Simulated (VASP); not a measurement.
# Rb (P6_3/mmc) in VASP: further runs

Runs on Rb. Level: PBE. Tasks: single point, relaxation of shape and atoms at fixed volume.

All numbers are computed with VASP 6.6.1; they aren't measurements. Logs are shortened: lines on timing, memory, paths and dates and some standing lists are left out, and cuts for length are marked.

## (1) The cell of the first run

It takes space group P6_3/mmc (No. 194, hexagonal). The conventional cell has a = 5.105 Å, b = 5.105 Å, c = 16.220 Å, α = 90.00°, β = 90.00°, γ = 120.00°.

This isn't the form of Rb at room conditions, which is bcc.

## (2) Single point, PBE

INCAR reads:

```
ALGO     = Normal         # electronic algorithm
EDIFF    = 1E-6           # SCF threshold, eV
ENCUT    = 520            # plane-wave cutoff, eV
GGA      = PE             # functional
ISIF     = 2              # what is computed and relaxed
ISMEAR   = -1             # smearing method
LASPH    = True           # aspherical terms in the spheres
LCHARG   = True           # write CHGCAR
LELF     = True           # ELF
LREAL    = False          # projectors in reciprocal space
LVHAR    = True         
LWAVE    = False          # write WAVECAR
NBANDS   = 26             # bands
NELM     = 80             # most SCF steps
PREC     = Accurate       # precision mode
SIGMA    = 0.05           # smearing width, eV
```

KPOINTS reads:

```
k-points
0
Gamma
  6 6 4
```

POSCAR reads:

```
Rb
1.0
    5.1047240342      0.0000000000      0.0000000000
   -2.5523620171      4.4208206929      0.0000000000
    0.0000000000      0.0000000000     16.2203248457
Rb
4
Direct
    0.0000000000      0.0000000000      0.0000000000
    0.0000000000      0.0000000000      0.5000000000
    0.3333333333      0.6666666667      0.2500000000
    0.6666666667      0.3333333333      0.7500000000
```

Potentials or basis: VASP PAW PBE potentials, release 64 (Rb_sv).

The run is started by

```bash
cat potpaw_PBE.64/Rb_sv/POTCAR > POTCAR
mpirun -np 1 vasp_std > vasp.out
```

OUTCAR:

```text
EDIFF = 1E-6
   ENCUT = 520
   GGA = PE
   ISIF = 2
   ISMEAR = -1
   LASPH = True
   LREAL = False
   NELM = 80
   PREC = Accurate

 ion  position               nearest neighbor table
   1  0.000  0.000  0.000-   3 5.01   4 5.01   3 5.01   4 5.01   4 5.01   3 5.01
   2  0.000  0.000  0.500-   3 5.01   4 5.01   3 5.01   4 5.01   4 5.01   3 5.01
   3  0.333  0.667  0.250-   1 5.01   2 5.01   1 5.01   2 5.01   1 5.01   2 5.01
   4  0.667  0.333  0.750-   1 5.01   2 5.01   1 5.01   2 5.01   1 5.01   2 5.01

  LATTYP: Found a hexagonal cell.
 ALAT       =     5.1047240342
 C/A-ratio  =     3.1775125819

  Lattice vectors:

 A1 = (   5.1047240342,   0.0000000000,   0.0000000000)
 A2 = (  -2.5523620171,   4.4208206929,   0.0000000000)
 A3 = (   0.0000000000,   0.0000000000,  16.2203248457)

Analysis of symmetry for initial positions (statically):
=====================================================================
 Subroutine PRICEL returns:
 Original cell was already a primitive cell.

 Routine SETGRP: Setting up the symmetry group for a
 hexagonal supercell.

 Subroutine GETGRP returns: Found 24 space group operations
 (whereof 12 operations were pure point group operations)
 out of a pool of 24 trial point group operations.

The static configuration has the point symmetry D_3d.
 The point group associated with its full space group is D_6h.

Analysis of symmetry for dynamics (positions and initial velocities):
=====================================================================
 Subroutine PRICEL returns:
 Original cell was already a primitive cell.

 Routine SETGRP: Setting up the symmetry group for a
 hexagonal supercell.

 Subroutine GETGRP returns: Found 24 space group operations
 (whereof 12 operations were pure point group operations)
 out of a pool of 24 trial point group operations.

The dynamic configuration has the point symmetry D_3d.
 The point group associated with its full space group is D_6h.

 Subroutine INISYM returns: Found 24 space group operations
 (whereof 12 operations are pure point group operations),
 and found     1 'primitive' translations

----------------------------------------------------------------------------------------

                                     Primitive cell

  volume of cell :     366.0452

  direct lattice vectors                    reciprocal lattice vectors
     5.104724034  0.000000000  0.000000000     0.195896976  0.113101172  0.000000000
    -2.552362017  4.420820693  0.000000000     0.000000000  0.226202343  0.000000000
     0.000000000  0.000000000 16.220324846     0.000000000  0.000000000  0.061651046

  length of vectors
     5.104724034  5.104724034 16.220324846     0.226202343  0.226202343  0.061651046

  position of ions in fractional coordinates (direct lattice)
     0.000000000  0.000000000  0.000000000
     0.000000000  0.000000000  0.500000000
     0.333333333  0.666666667  0.250000000
     0.666666667  0.333333333  0.750000000

  ion indices of the primitive-cell ions
   primitive index   ion index
                 1           1
                 2           2
                 3           3
                 4           4

----------------------------------------------------------------------------------------

 KPOINTS: k-points

Automatic generation of k-mesh.
 Grid dimensions read from file:
 generate k-points for:    6    6    4

 Generating k-lattice:

  Cartesian coordinates                     Fractional coordinates (reciprocal lattice)
     0.032649496  0.018850195  0.000000000     0.166666667  0.000000000  0.000000000
     0.000000000  0.037700391  0.000000000     0.000000000  0.166666667  0.000000000
     0.000000000  0.000000000  0.015412762     0.000000000  0.000000000  0.250000000

  Length of vectors
     0.037700391  0.037700391  0.015412762

  Shift w.r.t. Gamma in fractional coordinates (k-lattice)
     0.000000000  0.000000000  0.000000000

 Subroutine IBZKPT returns following result:
 ===========================================

 Found     21 irreducible k-points:

 Following reciprocal coordinates:
            Coordinates               Weight
  0.000000  0.000000  0.000000      1.000000
  0.166667 -0.000000  0.000000      6.000000
  0.333333  0.000000  0.000000      6.000000
  0.500000  0.000000  0.000000      3.000000
  0.166667  0.166667  0.000000      6.000000
  0.333333  0.166667  0.000000     12.000000
[... 13 lines left out ...]
  0.333333  0.166667  0.500000     12.000000
  0.333333  0.333333  0.500000      2.000000
   k-points           NKPTS =     21   k-points in BZ     NKDIM =     21   number of bands    NBANDS=     26
   number of dos      NEDOS =    301   number of ions     NIONS =      4
   total plane-waves  NPLWV = 201600
   dimension x,y,z NGX =    40 NGY =   40 NGZ =  126
   dimension x,y,z NGXF=    80 NGYF=   80 NGZF=  252
   ions per type =               4
   NGX,Y,Z   is equivalent  to a cutoff of  13.03, 13.03, 12.91 a.u.
   NGXF,Y,Z  is equivalent  to a cutoff of  26.05, 26.05, 25.83 a.u.
 SYSTEM =  unknown system
   PREC   = accura    normal or accurate (medium, high low for compatibility)
   ISTART =      0    job   : 0-new  1-cont  2-samecut
   ICHARG =      2    charge: 1-file 2-atom 10-const
   ISPIN  =      1    spin polarized calculation?
   LNONCOLLINEAR =      F non collinear calculations
   LSORBIT =      F    spin-orbit coupling
   LASPH  =      T    aspherical Exc in radial PAW
   ENCUT  =  520.0 eV  38.22 Ry    6.18 a.u.   9.49  9.49 30.16*2*pi/ulx,y,z
   NELM   =     80;   NELMIN=  2; NELMDL= -5     # of ELM steps
   EDIFF  = 0.1E-05   stopping-criterion for ELM
   LREAL  =      F    real-space projection
   EDIFFG = 0.1E-04   stopping-criterion for IOM
   NSW    =      0    number of steps for IOM
   IBRION =     -1    ionic relax: 0-MD 1-quasi-New 2-CG
   NFREE  =      0    steps in history (QN), initial steepest desc. (CG)
   ISIF   =      2    stress and relaxation
   ISYM   =      2    0-nonsym 1-usesym 2-fastsym
   POTIM  = 0.5000    time-step for ionic-motion
   TEBEG  =    0.0;   TEEND  =   0.0 temperature during run
   PSTRESS=    0.0 pullay stress
   NELECT =      36.0000    total number of electrons
   NUPDOWN=      -1.0000    fix difference up-down
   EMIN   =  10.00;   EMAX   =-10.00  energy-range for DOS
   EFERMI =   0.00;   METHOD = LEGACY
   ISMEAR =    -1;   SIGMA  =   0.05  broadening in eV -4-tet -1-fermi 0-gaus
   EFERMI_NEDOS =   21; number of points for ismear=-14 and -15
   IALGO  =     38    algorithm
   IMIX   =      4    mixing-type and parameters
     AMIX     =   0.40;   BMIX     =  1.00
     AMIX_MAG =   1.60;   BMIX_MAG =  1.00
  volume/ion in A,a.u.               =      91.51       617.55
  Fermi-wavevector in a.u.,A,eV,Ry     =   0.755668  1.428005  7.769381  0.571033
  Thomas-Fermi vector in A             =   1.853614
   LORBIT       =      0    0 simple, 1 ext, 2 COOP (PROOUT), +10 PAW based schemes
   GGA     = PE    functional components
   LHFCALC =     F    Hartree Fock is set to
   AEXX    =    0.0000 exact exchange contribution
   IVDW    =     0    specifies the selected vdW correction
   LEPSILON=     F    determine dielectric tensor
   LRPA    =     F    only Hartree local field effects (RPA)
 non-spin polarized calculation
  energy-cutoff  :      520.00
  volume of cell :      366.05
 maximum number of plane-waves:      9925
 NGX is ok and might be reduce to    40

 number of electron      36.0000000 magnetization

 Free energy of the ion-electron system (eV)
  ---------------------------------------------------
  ext. energy  EPLUGINS =         0.00000000
  ---------------------------------------------------
  free energy    TOTEN  =        -3.74677853 eV

  energy without entropy =       -3.71572714  energy(sigma->0) =       -3.73125283

 E-fermi :  -0.0134     XC(G=0):  -5.4518

 val. band max:       -0.0331601779   @ k =   0.3333   0.0000   0.2500
 cond. band min:       0.0280302376   @ k =   0.3333   0.1667   0.2500
 fundamental gap:      0.0611904155
 Fermi energy:        -0.0133535915

 k-point     1 :       0.0000    0.0000    0.0000
  band No.  band energies     occupation
      1     -28.9007      2.00000
      2     -28.8991      2.00000
      3     -28.8980      2.00000
      4     -28.8964      2.00000
      5     -13.0417      2.00000
      6     -12.9939      2.00000
[... 18 lines left out ...]
     25       3.3585      0.00000
     26       3.4275      0.00000

 k-point     2 :       0.1667   -0.0000    0.0000
  band No.  band energies     occupation
      1     -28.9000      2.00000
      2     -28.8986      2.00000
      3     -28.8974      2.00000
      4     -28.8961      2.00000
      5     -13.0337      2.00000
      6     -12.9983      2.00000
[... 18 lines left out ...]
     25       2.7933      0.00000
     26       2.8235      0.00000

 k-point     3 :       0.3333    0.0000    0.0000
  band No.  band energies     occupation
      1     -28.8983      2.00000
      2     -28.8976      2.00000
      3     -28.8964      2.00000
      4     -28.8956      2.00000
      5     -13.0226      2.00000
      6     -13.0203      2.00000
[... 18 lines left out ...]
     25       2.2355      0.00000
     26       2.3443      0.00000

 k-point     4 :       0.5000    0.0000    0.0000
  band No.  band energies     occupation
      1     -28.8973      2.00000
      2     -28.8970      2.00000
      3     -28.8958      2.00000
      4     -28.8955      2.00000
      5     -13.0351      2.00000
      6     -13.0338      2.00000
[... 18 lines left out ...]
     25       1.9049      0.00000
     26       2.1270      0.00000

 k-point     5 :       0.1667    0.1667    0.0000
  band No.  band energies     occupation
      1     -28.8987      2.00000
      2     -28.8978      2.00000
      3     -28.8966      2.00000
      4     -28.8957      2.00000
      5     -13.0201      2.00000
      6     -13.0105      2.00000
[... 18 lines left out ...]
     25       2.1696      0.00000
     26       2.3862      0.00000

 k-point     6 :       0.3333    0.1667    0.0000
  band No.  band energies     occupation
      1     -28.8973      2.00000
      2     -28.8970      2.00000
      3     -28.8958      2.00000
      4     -28.8955      2.00000
      5     -13.0267      2.00000
      6     -13.0252      2.00000
[... 340 lines left out ...]
 k-point    18 :       0.5000    0.0000    0.5000
  band No.  band energies     occupation
      1     -28.8972      2.00000
      2     -28.8972      2.00000
      3     -28.8956      2.00000
      4     -28.8956      2.00000
      5     -13.0292      2.00000
      6     -13.0292      2.00000
[... 18 lines left out ...]
     25       2.0228      0.00000
     26       2.0228      0.00000

 k-point    19 :       0.1667    0.1667    0.5000
  band No.  band energies     occupation
      1     -28.8984      2.00000
      2     -28.8984      2.00000
      3     -28.8961      2.00000
      4     -28.8961      2.00000
      5     -13.0189      2.00000
      6     -13.0189      2.00000
[... 18 lines left out ...]
     25       2.3816      0.00000
     26       2.3816      0.00000

 k-point    20 :       0.3333    0.1667    0.5000
  band No.  band energies     occupation
      1     -28.8972      2.00000
      2     -28.8972      2.00000
      3     -28.8956      2.00000
      4     -28.8956      2.00000
      5     -13.0221      2.00000
      6     -13.0221      2.00000
[... 18 lines left out ...]
     25       1.9212      0.00000
     26       1.9212      0.00000

 k-point    21 :       0.3333    0.3333    0.5000
  band No.  band energies     occupation
      1     -28.8968      2.00000
      2     -28.8968      2.00000
      3     -28.8956      2.00000
      4     -28.8956      2.00000
      5     -13.0164      2.00000
      6     -13.0164      2.00000
[... 18 lines left out ...]
     25       1.7037      0.00000
     26       1.7290      0.00000

------------------------ aborting loop because EDIFF is reached ----------------------------------------

  FORCE on cell =-STRESS in cart. coord.  units (eV):
  Direction    XX          YY          ZZ          XY          YZ          ZX
  --------------------------------------------------------------------------------------
  -------------------------------------------------------------------------------------
  Total        0.0130803      0.0130803      0.0106223      0.0000000     -0.0000000     -0.0000000
  in kB        0.0572524      0.0572524      0.0464936      0.0000000     -0.0000000     -0.0000000
  external PRESSURE =       0.0536661 kB  Pullay stress =       0.0000000 kB

 VOLUME and BASIS-vectors are now :
 -----------------------------------------------------------------------------
  energy-cutoff  :      520.00
  volume of cell :      366.05
      direct lattice vectors                 reciprocal lattice vectors
     5.104724034  0.000000000  0.000000000     0.195896976  0.113101172  0.000000000
    -2.552362017  4.420820693  0.000000000     0.000000000  0.226202343  0.000000000
     0.000000000  0.000000000 16.220324846     0.000000000  0.000000000  0.061651046

 POSITION                                       TOTAL-FORCE (eV/Angst)
 -----------------------------------------------------------------------------------
      0.00000      0.00000      0.00000         0.000000      0.000000      0.000000
      0.00000      0.00000      8.11016         0.000000      0.000000      0.000000
     -0.00000      2.94721      4.05508        -0.000000      0.000000     -0.000000
      2.55236      1.47361     12.16524         0.000000     -0.000000      0.000000
 -----------------------------------------------------------------------------------
    total drift:                                0.000000      0.000000      0.000000

  FREE ENERGIE OF THE ION-ELECTRON SYSTEM (eV)
  ---------------------------------------------------
  free  energy   TOTEN  =        -3.7467785272 eV

  energy  without entropy=       -3.7157271414  energy(sigma->0) =       -3.73125283
```

Wall time 4.7 min (1 thread of AMD EPYC 7R43 (Zen 3), shared host); peak memory 0.49 GiB.

What came out:

```yaml
Free_energy: -3.7468 eV
Pressure: 0.0 GPa
Band_gap_on_the_k_mesh: zero (bands 18 and 19 overlap by 2.08 eV)
```

Levels at points of the mesh, in eV from the Fermi level:
```
           k point  band 14  band 15  band 16  band 17  band 18  band 19  band 20  band 21  band 22  band 23
(0.00, 0.00, 0.00)   -12.93   -12.93   -12.93    -1.95    -1.26    -1.26     0.22     0.75     2.41     2.42
(0.50, 0.00, 0.00)   -12.95   -12.95   -12.94     0.05     0.20     0.42     0.48     0.84     0.88     1.52
(0.00, 0.00, 0.50)   -12.93   -12.93   -12.93    -1.77    -1.77    -0.49    -0.49     1.49     1.49     3.27
(0.50, 0.00, 0.50)   -12.95   -12.95   -12.95     0.14     0.14     0.37     0.37     1.04     1.04     1.40
```

(Part 1 of 3 ends here.)

The gap in the log of VASP goes by the Fermi energy; the results here count the filled bands.